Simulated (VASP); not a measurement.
# PbS2 (I4/mcm) in VASP: single point with PBEsol

Aim: the single point of PbS2 with PBEsol.

All numbers are computed with VASP 6.6.1; they aren't measurements. Logs are shortened: lines on timing, memory, paths and dates and some standing lists are left out, and cuts for length are marked.

### 1 The cell of the first run

It takes space group I4/mcm (No. 140, tetragonal). The conventional cell has a = 6.150 Å, b = 6.150 Å, c = 7.553 Å, α = 90.00°, β = 90.00°, γ = 90.00°. Within 4.1 Å of Pb (site symmetry 422) lie 8 S at 3.10 Å and 2 Pb at 3.78 Å. S (site symmetry m2m) has 1 S at 2.07 Å within 2.7 Å.

### 2 Single point, PBEsol

Contents of INCAR:

```
ALGO = Normal ; EDIFF = 1E-6
ENCUT = 500 ; GGA = PS
GGA_COMPAT = F ; ISIF = 2
ISMEAR = 0 ; LASPH = T
LCHARG = T ; LELF = T
LREAL = F ; LVHAR = T
LWAVE = F ; NBANDS = 35
NELM = 120 ; PREC = Accurate
SIGMA = 0.01
```

Contents of KPOINTS:

```
k-points
0
Gamma
  2 2 2
```

Contents of POSCAR:

```
PbS2
1.0
    5.7596481447     -0.0000001257     -0.0000001917
   -0.8070201066      5.7028295870     -0.0000001917
   -2.4763138744     -2.8514145640      4.3486608663
Pb S
2 4
Direct
    0.7500000000      0.7500000000      0.0000000000
    0.2500000000      0.2500000000      0.0000000000
    0.1190320000      0.6190320000      0.7380640000
    0.8809680000      0.3809680000      0.2619360000
    0.6190320000      0.8809680000      0.5000000000
    0.3809680000      0.1190320000      0.5000000000
```

Potentials or basis: VASP PAW PBE potentials, release 64 (Pb_d, S).

The run is started by

```console
> cat potpaw_PBE.64/Pb_d/POTCAR potpaw_PBE.64/S/POTCAR > POTCAR
> mpirun -np 1 vasp_std > vasp.out
```

OUTCAR:

```text
EDIFF = 1E-6
   ENCUT = 500
   GGA = PS
   ISIF = 2
   ISMEAR = 0
   LASPH = T
   LREAL = F
   NELM = 120
   PREC = Accurate

 ion  position               nearest neighbor table
   1  0.750  0.750  0.000-   6 3.10   6 3.10   3 3.10   5 3.10   4 3.10   4 3.10   5 3.10   3 3.10
                             2 3.78   2 3.78
   2  0.250  0.250  0.000-   5 3.10   5 3.10   4 3.10   6 3.10   3 3.10   3 3.10   6 3.10   4 3.10
                             1 3.78   1 3.78
   3  0.119  0.619  0.738-   4 2.07   1 3.10   2 3.10   2 3.10   1 3.10
   4  0.881  0.381  0.262-   3 2.07   2 3.10   1 3.10   1 3.10   2 3.10
   5  0.619  0.881  0.500-   6 2.07   2 3.10   2 3.10   1 3.10   1 3.10
   6  0.381  0.119  0.500-   5 2.07   1 3.10   1 3.10   2 3.10   2 3.10

  LATTYP: Found a body centered tetragonal cell.
 ALAT       =     6.1499349043
 C/A-ratio  =     1.2281751505

  Lattice vectors:

 A1 = (   5.7596481447,  -0.0000001257,  -0.0000001917)
 A2 = (  -0.8070201066,   5.7028295870,  -0.0000001917)
 A3 = (  -2.4763138744,  -2.8514145640,   4.3486608663)

Analysis of symmetry for initial positions (statically):
=====================================================================
 Subroutine PRICEL returns:
 Original cell was already a primitive cell.

 Routine SETGRP: Setting up the symmetry group for a
 body centered tetragonal supercell.

 Subroutine GETGRP returns: Found 16 space group operations
 (whereof  8 operations were pure point group operations)
 out of a pool of 16 trial point group operations.

The static configuration has the point symmetry C_4h.
 The point group associated with its full space group is D_4h.

Analysis of symmetry for dynamics (positions and initial velocities):
=====================================================================
 Subroutine PRICEL returns:
 Original cell was already a primitive cell.

 Routine SETGRP: Setting up the symmetry group for a
 body centered tetragonal supercell.

 Subroutine GETGRP returns: Found 16 space group operations
 (whereof  8 operations were pure point group operations)
 out of a pool of 16 trial point group operations.

The dynamic configuration has the point symmetry C_4h.
 The point group associated with its full space group is D_4h.

 Subroutine INISYM returns: Found 16 space group operations
 (whereof  8 operations are pure point group operations),
 and found     1 'primitive' translations

----------------------------------------------------------------------------------------

                                     Primitive cell

  volume of cell :     142.8374

  direct lattice vectors                    reciprocal lattice vectors
     5.759648145 -0.000000126 -0.000000192     0.173621721  0.024569600  0.114977923
    -0.807020107  5.702829587 -0.000000192     0.000000008  0.175351554  0.114977923
    -2.476313874 -2.851414564  4.348660866     0.000000008  0.000000009  0.229955859

  length of vectors
     5.759648145  5.759648145  5.759648145     0.209685694  0.209685694  0.229955859

  position of ions in fractional coordinates (direct lattice)
     0.750000000  0.750000000  0.000000000
     0.250000000  0.250000000  0.000000000
     0.119032000  0.619032000  0.738064000
     0.880968000  0.380968000  0.261936000
     0.619032000  0.880968000  0.500000000
     0.380968000  0.119032000  0.500000000

  ion indices of the primitive-cell ions
   primitive index   ion index
                 1           1
                 2           2
                 3           3
                 4           4
                 5           5
                 6           6

----------------------------------------------------------------------------------------

 KPOINTS: k-points

Automatic generation of k-mesh.
 Grid dimensions read from file:
 generate k-points for:    2    2    2

 Generating k-lattice:

  Cartesian coordinates                     Fractional coordinates (reciprocal lattice)
     0.086810861  0.012284800  0.057488961     0.500000000 -0.000000000  0.000000000
     0.000000004  0.087675777  0.057488961     0.000000000  0.500000000 -0.000000000
     0.000000004  0.000000004  0.114977929     0.000000000  0.000000000  0.500000000

  Length of vectors
     0.104842847  0.104842847  0.114977929

  Shift w.r.t. Gamma in fractional coordinates (k-lattice)
     0.000000000  0.000000000  0.000000000

 Subroutine IBZKPT returns following result:
 ===========================================

 Found      4 irreducible k-points:

 Following reciprocal coordinates:
            Coordinates               Weight
  0.000000  0.000000  0.000000      1.000000
  0.500000 -0.000000 -0.000000      4.000000
  0.500000  0.500000 -0.000000      2.000000
  0.500000  0.500000  0.500000      1.000000
   k-points           NKPTS =      4   k-points in BZ     NKDIM =      4   number of bands    NBANDS=     35
   number of dos      NEDOS =    301   number of ions     NIONS =      6
   total plane-waves  NPLWV =  74088
   dimension x,y,z NGX =    42 NGY =   42 NGZ =   42
   dimension x,y,z NGXF=    84 NGYF=   84 NGZF=   84
   ions per type =               2   4
   NGX,Y,Z   is equivalent  to a cutoff of  12.12, 12.12, 12.12 a.u.
   NGXF,Y,Z  is equivalent  to a cutoff of  24.25, 24.25, 24.25 a.u.
 SYSTEM =  unknown system
   PREC   = accura    normal or accurate (medium, high low for compatibility)
   ISTART =      0    job   : 0-new  1-cont  2-samecut
   ICHARG =      2    charge: 1-file 2-atom 10-const
   ISPIN  =      1    spin polarized calculation?
   LNONCOLLINEAR =      F non collinear calculations
   LSORBIT =      F    spin-orbit coupling
   LASPH  =      T    aspherical Exc in radial PAW
   ENCUT  =  500.0 eV  36.75 Ry    6.06 a.u.  10.50 10.50 10.50*2*pi/ulx,y,z
   NELM   =    120;   NELMIN=  2; NELMDL= -5     # of ELM steps
   EDIFF  = 0.1E-05   stopping-criterion for ELM
   LREAL  =      F    real-space projection
   EDIFFG = 0.1E-04   stopping-criterion for IOM
   NSW    =      0    number of steps for IOM
   IBRION =     -1    ionic relax: 0-MD 1-quasi-New 2-CG
   NFREE  =      0    steps in history (QN), initial steepest desc. (CG)
   ISIF   =      2    stress and relaxation
   ISYM   =      2    0-nonsym 1-usesym 2-fastsym
   POTIM  = 0.5000    time-step for ionic-motion
   TEBEG  =    0.0;   TEEND  =   0.0 temperature during run
   PSTRESS=    0.0 pullay stress
   NELECT =      52.0000    total number of electrons
   NUPDOWN=      -1.0000    fix difference up-down
   EMIN   =  10.00;   EMAX   =-10.00  energy-range for DOS
   EFERMI =   0.00;   METHOD = LEGACY
   ISMEAR =     0;   SIGMA  =   0.01  broadening in eV -4-tet -1-fermi 0-gaus
   EFERMI_NEDOS =   21; number of points for ismear=-14 and -15
   IALGO  =     38    algorithm
   IMIX   =      4    mixing-type and parameters
     AMIX     =   0.40;   BMIX     =  1.00
     AMIX_MAG =   1.60;   BMIX_MAG =  1.00
  volume/ion in A,a.u.               =      23.81       160.65
  Fermi-wavevector in a.u.,A,eV,Ry     =   1.168948  2.208992 18.591548  1.366440
  Thomas-Fermi vector in A             =   2.305428
   LORBIT       =      0    0 simple, 1 ext, 2 COOP (PROOUT), +10 PAW based schemes
   GGA     = PS    functional components
   LHFCALC =     F    Hartree Fock is set to
   AEXX    =    0.0000 exact exchange contribution
   IVDW    =     0    specifies the selected vdW correction
   LEPSILON=     F    determine dielectric tensor
   LRPA    =     F    only Hartree local field effects (RPA)
 non-spin polarized calculation
 Gauss-broadening in eV      SIGMA  =   0.01
  energy-cutoff  :      500.00
  volume of cell :      142.84
 maximum number of plane-waves:      3669
   NGX = 21   NGY = 21   NGZ = 21

 number of electron      52.0000010 magnetization

 Free energy of the ion-electron system (eV)
  ---------------------------------------------------
  ext. energy  EPLUGINS =         0.00000000
  ---------------------------------------------------
  free energy    TOTEN  =       -26.93923283 eV

  energy without entropy =      -26.93923283  energy(sigma->0) =      -26.93923283

 E-fermi :   6.0877     XC(G=0):  -9.9349

 val. band max:        6.0407779303   @ k =   0.5000   0.5000   0.5000
 cond. band min:       6.8979534060   @ k =   0.5000  -0.0000  -0.0000
 fundamental gap:      0.8571754757
 Fermi energy:         6.0877059977

 k-point     1 :       0.0000    0.0000    0.0000
  band No.  band energies     occupation
      1     -11.3905      2.00000
      2     -11.3671      2.00000
      3     -11.3671      2.00000
      4     -11.3241      2.00000
      5     -11.2858      2.00000
      6     -11.2728      2.00000
[... 27 lines left out ...]
     34      10.2887      0.00000
     35      10.5030      0.00000

 k-point     2 :       0.5000   -0.0000   -0.0000
  band No.  band energies     occupation
      1     -11.3298      2.00000
      2     -11.3298      2.00000
      3     -11.3159      2.00000
      4     -11.3159      2.00000
      5     -11.3142      2.00000
      6     -11.3142      2.00000
[... 27 lines left out ...]
     34       9.7554      0.00000
     35      12.8316      0.00000

 k-point     3 :       0.5000    0.5000   -0.0000
  band No.  band energies     occupation
      1     -11.4126      2.00000
      2     -11.3836      2.00000
      3     -11.3255      2.00000
      4     -11.2900      2.00000
      5     -11.2858      2.00000
      6     -11.2856      2.00000
[... 27 lines left out ...]
     34      11.2093      0.00000
     35      11.3740      0.00000

 k-point     4 :       0.5000    0.5000    0.5000
  band No.  band energies     occupation
      1     -11.3753      2.00000
      2     -11.3371      2.00000
      3     -11.3320      2.00000
      4     -11.3320      2.00000
      5     -11.3045      2.00000
      6     -11.2837      2.00000
[... 27 lines left out ...]
     34       9.4900      0.00000
     35      10.2140      0.00000

------------------------ aborting loop because EDIFF is reached ----------------------------------------

  FORCE on cell =-STRESS in cart. coord.  units (eV):
  Direction    XX          YY          ZZ          XY          YZ          ZX
  --------------------------------------------------------------------------------------
  -------------------------------------------------------------------------------------
  Total       -0.7559876     -0.5609417     -1.3544793      0.6891485     -0.0000001     -0.0000000
  in kB       -8.4797564     -6.2919674    -15.1929144      7.7300364     -0.0000006     -0.0000005
  external PRESSURE =      -9.9882127 kB  Pullay stress =       0.0000000 kB

 VOLUME and BASIS-vectors are now :
 -----------------------------------------------------------------------------
  energy-cutoff  :      500.00
  volume of cell :      142.84
      direct lattice vectors                 reciprocal lattice vectors
     5.759648145 -0.000000126 -0.000000192     0.173621721  0.024569600  0.114977923
    -0.807020107  5.702829587 -0.000000192     0.000000008  0.175351554  0.114977923
    -2.476313874 -2.851414564  4.348660866     0.000000008  0.000000009  0.229955859

 POSITION                                       TOTAL-FORCE (eV/Angst)
 -----------------------------------------------------------------------------------
      3.71447      4.27712     -0.00000         0.000000      0.000000     -0.000000
      1.23816      1.42571     -0.00000         0.000000      0.000000      0.000000
     -1.64167      1.42571      3.20959         0.000000      0.000000      0.041462
      4.11798      1.42571      1.13907        -0.000000     -0.000000     -0.041462
      1.61629      3.59830      2.17433         0.031305     -0.027187     -0.000000
      0.86002     -0.74689      2.17433        -0.031305      0.027187     -0.000000
 -----------------------------------------------------------------------------------
    total drift:                                0.000000     -0.000000      0.000000

  FREE ENERGIE OF THE ION-ELECTRON SYSTEM (eV)
  ---------------------------------------------------
  free  energy   TOTEN  =       -26.9392328335 eV

  energy  without entropy=      -26.9392328335  energy(sigma->0) =      -26.93923283
```

Wall time 18 s (1 thread of Intel Xeon (Emerald Rapids), shared host); peak memory 0.25 GiB.

Results:

```
Free energy            : -26.9392 eV
Pressure               : -1.0 GPa
Largest force          : 0.041 eV/Å
Band gap on the k mesh : 0.86 eV (least direct gap 1.22 eV)
```

Forces on the atoms (eV/Å):
```
Pb   0.000  0.000  0.000
Pb   0.000  0.000  0.000
S    0.000  0.000  0.041
S    0.000  0.000 -0.041
S    0.031 -0.027  0.000
S   -0.031  0.027  0.000
```

Stress tensor (GPa, compression positive):
```
-0.85  0.77  0.00
 0.77 -0.63  0.00
 0.00  0.00 -1.52
```

Caveat: the k points lie up to 0.66 Å⁻¹ apart; the PAW data sets were made with another functional, which shifts forces and pressure a little; spin-orbit coupling is left out, which moves the levels of the heavy elements. A k mesh can miss the band edges.
